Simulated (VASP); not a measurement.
# CoSn (P6/mmm) in VASP: notebook

The runs below take CoSn through single point, with PBE.

Everything below comes from runs of VASP 6.6.1. Logs are shortened: lines on timing, memory, paths and dates and some standing lists are left out, and cuts for length are marked.

## 1. The cell of the first run

The structure is hexagonal, space group P6/mmm (No. 191). Conventional cell: a = 5.331 Å, b = 5.331 Å, c = 4.259 Å, α = 90.00°, β = 90.00°, γ = 120.00°. Within 3.5 Å of Co (site symmetry mmm) lie 6 Sn at 2.63 to 2.67 Å and 4 Co at 2.67 Å. Within 3.5 Å of Sn (site symmetry -6m2) lie 6 Co at 2.63 Å and 3 Sn at 3.08 Å. Within 3.5 Å of Sn (site symmetry 6/mmm) lie 6 Co at 2.67 Å.

## 2. Single point, PBE (17.47 Å³/atom)

Contents of INCAR:

```
ALGO = Fast
EDIFF = 1E-6
ENCUT = 520
GGA = PE
ISIF = 2
ISMEAR = 0
LASPH = True
LCHARG = False
LREAL = False
LWAVE = False
NBANDS = 44
NELM = 80
PREC = Accurate
SIGMA = 0.05
```

Contents of KPOINTS:

```
k-points
0
Gamma
  10 10 10
```

Contents of POSCAR:

```
CoSn
1.0
    5.3307707237      0.0000000000      0.0000000000
   -2.6653853619      4.6165828684      0.0000000000
    0.0000000000      0.0000000000      4.2592223186
Co Sn
3 3
Direct
    0.0000000000      0.5000000000      0.0000000000
    0.5000000000      0.5000000000      0.0000000000
    0.5000000000      0.0000000000      0.0000000000
    0.6666666667      0.3333333333      0.5000000000
    0.3333333333      0.6666666667      0.5000000000
    0.0000000000      0.0000000000      0.0000000000
```

Potentials or basis: VASP PAW PBE potentials, release 64 (Co, Sn_d).

Started as:

```console
cat potpaw_PBE.64/Co/POTCAR potpaw_PBE.64/Sn_d/POTCAR > POTCAR
mpirun -np 1 vasp_std > vasp.out
```

OUTCAR:

```text
EDIFF = 1E-6
   ENCUT = 520
   GGA = PE
   ISIF = 2
   ISMEAR = 0
   LASPH = True
   LREAL = False
   NELM = 80
   PREC = Accurate

 ion  position               nearest neighbor table
   1  0.000  0.500  0.000-   4 2.63   5 2.63   4 2.63   5 2.63   3 2.67   3 2.67   6 2.67   6 2.67
                             2 2.67   2 2.67
   2  0.500  0.500  0.000-   4 2.63   5 2.63   4 2.63   5 2.63   6 2.67   6 2.67   3 2.67   3 2.67
                             1 2.67   1 2.67
   3  0.500  0.000  0.000-   4 2.63   5 2.63   4 2.63   5 2.63   1 2.67   1 2.67   2 2.67   2 2.67
                             6 2.67   6 2.67
   4  0.667  0.333  0.500-   3 2.63   3 2.63   1 2.63   1 2.63   2 2.63   2 2.63   5 3.08   5 3.08
                             5 3.08   6 3.74   6 3.74   6 3.74   6 3.74   6 3.74   6 3.74
   5  0.333  0.667  0.500-   3 2.63   3 2.63   1 2.63   1 2.63   2 2.63   2 2.63   4 3.08   4 3.08
                             4 3.08   6 3.74   6 3.74   6 3.74   6 3.74   6 3.74   6 3.74
   6  0.000  0.000  0.000-   2 2.67   2 2.67   1 2.67   1 2.67   3 2.67   3 2.67   5 3.74   4 3.74
                             5 3.74   4 3.74   4 3.74   4 3.74   5 3.74   5 3.74   4 3.74   5 3.74

  LATTYP: Found a hexagonal cell.
 ALAT       =     5.3307707237
 C/A-ratio  =     0.7989880900

  Lattice vectors:

 A1 = (   5.3307707237,   0.0000000000,   0.0000000000)
 A2 = (  -2.6653853619,   4.6165828684,   0.0000000000)
 A3 = (   0.0000000000,   0.0000000000,   4.2592223186)

Analysis of symmetry for initial positions (statically):
=====================================================================
 Subroutine PRICEL returns:
 Original cell was already a primitive cell.

 Routine SETGRP: Setting up the symmetry group for a
 hexagonal supercell.

 Subroutine GETGRP returns: Found 24 space group operations
 (whereof 24 operations were pure point group operations)
 out of a pool of 24 trial point group operations.

The static configuration has the point symmetry D_6h.

Analysis of symmetry for dynamics (positions and initial velocities):
=====================================================================
 Subroutine PRICEL returns:
 Original cell was already a primitive cell.

 Routine SETGRP: Setting up the symmetry group for a
 hexagonal supercell.

 Subroutine GETGRP returns: Found 24 space group operations
 (whereof 24 operations were pure point group operations)
 out of a pool of 24 trial point group operations.

The dynamic configuration has the point symmetry D_6h.

 Subroutine INISYM returns: Found 24 space group operations
 (whereof 24 operations are pure point group operations),
 and found     1 'primitive' translations

----------------------------------------------------------------------------------------

                                     Primitive cell

  volume of cell :     104.8192

  direct lattice vectors                    reciprocal lattice vectors
     5.330770724  0.000000000  0.000000000     0.187590135  0.108305215  0.000000000
    -2.665385362  4.616582868  0.000000000     0.000000000  0.216610430  0.000000000
     0.000000000  0.000000000  4.259222319     0.000000000  0.000000000  0.234784645

  length of vectors
     5.330770724  5.330770724  4.259222319     0.216610430  0.216610430  0.234784645

  position of ions in fractional coordinates (direct lattice)
     0.000000000  0.500000000  0.000000000
     0.500000000  0.500000000  0.000000000
     0.500000000  0.000000000  0.000000000
     0.666666667  0.333333333  0.500000000
     0.333333333  0.666666667  0.500000000
     0.000000000  0.000000000  0.000000000

  ion indices of the primitive-cell ions
   primitive index   ion index
                 1           1
                 2           2
                 3           3
                 4           4
                 5           5
                 6           6

----------------------------------------------------------------------------------------

 KPOINTS: k-points

Automatic generation of k-mesh.
 Grid dimensions read from file:
 generate k-points for:   10   10   10

 Generating k-lattice:

  Cartesian coordinates                     Fractional coordinates (reciprocal lattice)
     0.018759014  0.010830521  0.000000000     0.100000000  0.000000000  0.000000000
     0.000000000  0.021661043  0.000000000     0.000000000  0.100000000  0.000000000
     0.000000000  0.000000000  0.023478464     0.000000000  0.000000000  0.100000000

  Length of vectors
     0.021661043  0.021661043  0.023478464

  Shift w.r.t. Gamma in fractional coordinates (k-lattice)
     0.000000000  0.000000000  0.000000000

 Subroutine IBZKPT returns following result:
 ===========================================

 Found     84 irreducible k-points:

 Following reciprocal coordinates:
            Coordinates               Weight
  0.000000  0.000000  0.000000      1.000000
  0.100000  0.000000  0.000000      6.000000
  0.200000  0.000000  0.000000      6.000000
  0.300000  0.000000  0.000000      6.000000
  0.400000  0.000000  0.000000      6.000000
  0.500000 -0.000000  0.000000      3.000000
[... 16 lines left out ...]
  0.300000  0.100000  0.100000     24.000000
  0.400000  0.100000  0.100000     24.000000
 [... further k-points ...]
   k-points           NKPTS =     84   k-points in BZ     NKDIM =     84   number of bands    NBANDS=     44
   number of dos      NEDOS =    301   number of ions     NIONS =      6
   total plane-waves  NPLWV =  51200
   dimension x,y,z NGX =    40 NGY =   40 NGZ =   32
   dimension x,y,z NGXF=    80 NGYF=   80 NGZF=   64
   ions per type =               3   3
   NGX,Y,Z   is equivalent  to a cutoff of  12.47, 12.47, 12.49 a.u.
   NGXF,Y,Z  is equivalent  to a cutoff of  24.95, 24.95, 24.98 a.u.
 SYSTEM =  unknown system
   PREC   = accura    normal or accurate (medium, high low for compatibility)
   ISTART =      0    job   : 0-new  1-cont  2-samecut
   ICHARG =      2    charge: 1-file 2-atom 10-const
   ISPIN  =      1    spin polarized calculation?
   LNONCOLLINEAR =      F non collinear calculations
   LSORBIT =      F    spin-orbit coupling
   LASPH  =      T    aspherical Exc in radial PAW
   ENCUT  =  520.0 eV  38.22 Ry    6.18 a.u.   9.91  9.91  7.92*2*pi/ulx,y,z
   NELM   =     80;   NELMIN=  2; NELMDL= -5     # of ELM steps
   EDIFF  = 0.1E-05   stopping-criterion for ELM
   LREAL  =      F    real-space projection
   EDIFFG = 0.1E-04   stopping-criterion for IOM
   NSW    =      0    number of steps for IOM
   IBRION =     -1    ionic relax: 0-MD 1-quasi-New 2-CG
   NFREE  =      0    steps in history (QN), initial steepest desc. (CG)
   ISIF   =      2    stress and relaxation
   ISYM   =      2    0-nonsym 1-usesym 2-fastsym
   POTIM  = 0.5000    time-step for ionic-motion
   TEBEG  =    0.0;   TEEND  =   0.0 temperature during run
   PSTRESS=    0.0 pullay stress
   NELECT =      69.0000    total number of electrons
   NUPDOWN=      -1.0000    fix difference up-down
   EMIN   =  10.00;   EMAX   =-10.00  energy-range for DOS
   EFERMI =   0.00;   METHOD = LEGACY
   ISMEAR =     0;   SIGMA  =   0.05  broadening in eV -4-tet -1-fermi 0-gaus
   EFERMI_NEDOS =   21; number of points for ismear=-14 and -15
   IALGO  =     68    algorithm
   IMIX   =      4    mixing-type and parameters
     AMIX     =   0.40;   BMIX     =  1.00
     AMIX_MAG =   1.60;   BMIX_MAG =  1.00
  volume/ion in A,a.u.               =      17.47       117.89
  Fermi-wavevector in a.u.,A,eV,Ry     =   1.424112  2.691182 27.593916  2.028096
  Thomas-Fermi vector in A             =   2.544638
   LORBIT       =      0    0 simple, 1 ext, 2 COOP (PROOUT), +10 PAW based schemes
   GGA     = PE    functional components
   LHFCALC =     F    Hartree Fock is set to
   AEXX    =    0.0000 exact exchange contribution
   IVDW    =     0    specifies the selected vdW correction
   LEPSILON=     F    determine dielectric tensor
   LRPA    =     F    only Hartree local field effects (RPA)
 non-spin polarized calculation
 RMM-DIIS sequential band-by-band and
 Gauss-broadening in eV      SIGMA  =   0.05
  energy-cutoff  :      520.00
  volume of cell :      104.82
 maximum number of plane-waves:      2850
 NGX is ok and might be reduce to    40
   NGX = 19   NGY = 19   NGZ = 15

 number of electron      69.0000014 magnetization

 Free energy of the ion-electron system (eV)
  ---------------------------------------------------
  ext. energy  EPLUGINS =         0.00000000
  ---------------------------------------------------
  free energy    TOTEN  =       -33.23689615 eV

  energy without entropy =      -33.23509929  energy(sigma->0) =      -33.23599772

 E-fermi :   9.4859     XC(G=0): -11.6014

 val. band max:        9.4762061930   @ k =   0.3000   0.0000   0.3000
 cond. band min:       9.5166955469   @ k =   0.0000   0.0000   0.4000
 fundamental gap:      0.0404893539
 Fermi energy:         9.4859001857

 k-point     1 :       0.0000    0.0000    0.0000
  band No.  band energies     occupation
      1     -12.0196      2.00000
      2     -11.9092      2.00000
      3     -11.9092      2.00000
      4     -11.8782      2.00000
      5     -11.8782      2.00000
      6     -11.7727      2.00000
[... 36 lines left out ...]
     43      15.2196      0.00000
     44      15.9681      0.00000

 k-point     2 :       0.1000    0.0000    0.0000
  band No.  band energies     occupation
      1     -12.0190      2.00000
      2     -11.9098      2.00000
      3     -11.9092      2.00000
      4     -11.8858      2.00000
      5     -11.8823      2.00000
      6     -11.7893      2.00000
[... 36 lines left out ...]
     43      14.9993      0.00000
     44      15.0518      0.00000

 k-point     3 :       0.2000    0.0000    0.0000
  band No.  band energies     occupation
      1     -12.0174      2.00000
      2     -11.9114      2.00000
      3     -11.9087      2.00000
      4     -11.9022      2.00000
      5     -11.8930      2.00000
      6     -11.8002      2.00000
[... 976 lines left out ...]
     43      14.1751      0.00000
     44      15.2859      0.00000

 k-point    24 :       0.4000    0.1000    0.1000
  band No.  band energies     occupation
      1     -12.0124      2.00000
      2     -11.9445      2.00000
      3     -11.9150      2.00000
      4     -11.9055      2.00000
      5     -11.9017      2.00000
      6     -11.8132      2.00000
[... 36 lines left out ...]
     43      14.3990      0.00000
     44      15.7394      0.00000

 [... further k-points ...]

------------------------ aborting loop because EDIFF is reached ----------------------------------------

  FORCE on cell =-STRESS in cart. coord.  units (eV):
  Direction    XX          YY          ZZ          XY          YZ          ZX
  --------------------------------------------------------------------------------------
  -------------------------------------------------------------------------------------
  Total       -1.5952979     -1.5952979     -1.6664043      0.0000000      0.0000000     -0.0000000
  in kB      -24.3843643    -24.3843643    -25.4712354      0.0000000      0.0000000     -0.0000000
  external PRESSURE =     -24.7466547 kB  Pullay stress =       0.0000000 kB

 VOLUME and BASIS-vectors are now :
 -----------------------------------------------------------------------------
  energy-cutoff  :      520.00
  volume of cell :      104.82
      direct lattice vectors                 reciprocal lattice vectors
     5.330770724  0.000000000  0.000000000     0.187590135  0.108305215  0.000000000
    -2.665385362  4.616582868  0.000000000     0.000000000  0.216610430  0.000000000
     0.000000000  0.000000000  4.259222319     0.000000000  0.000000000  0.234784645

 POSITION                                       TOTAL-FORCE (eV/Angst)
 -----------------------------------------------------------------------------------
     -1.33269      2.30829      0.00000         0.000000      0.000000      0.000000
      1.33269      2.30829      0.00000        -0.000000      0.000000      0.000000
      2.66539      0.00000      0.00000         0.000000      0.000000      0.000000
      2.66539      1.53886      2.12961         0.000000     -0.000000     -0.000000
     -0.00000      3.07772      2.12961        -0.000000      0.000000      0.000000
      0.00000      0.00000      0.00000         0.000000      0.000000      0.000000
 -----------------------------------------------------------------------------------
    total drift:                               -0.000000      0.000000     -0.000000

  FREE ENERGIE OF THE ION-ELECTRON SYSTEM (eV)
  ---------------------------------------------------
  free  energy   TOTEN  =       -33.2368961488 eV

  energy  without entropy=      -33.2350992869  energy(sigma->0) =      -33.23599772
```

It took 11 min on 1 thread of Oxide Virtual Turin-like, shared host; peak memory 0.4 GiB.

What came out:

* Free energy: -33.2369 eV
* Pressure: -2.5 GPa
* Band gap on the k mesh: zero (an odd number of electrons rules out a gap without spin polarisation)

Caveat: spin-orbit coupling is left out, which moves the levels of the heavy elements; the run has no spin polarisation.

[end of part 1 of 2]

The gap in the log of VASP goes by the Fermi energy; the results here count the filled bands.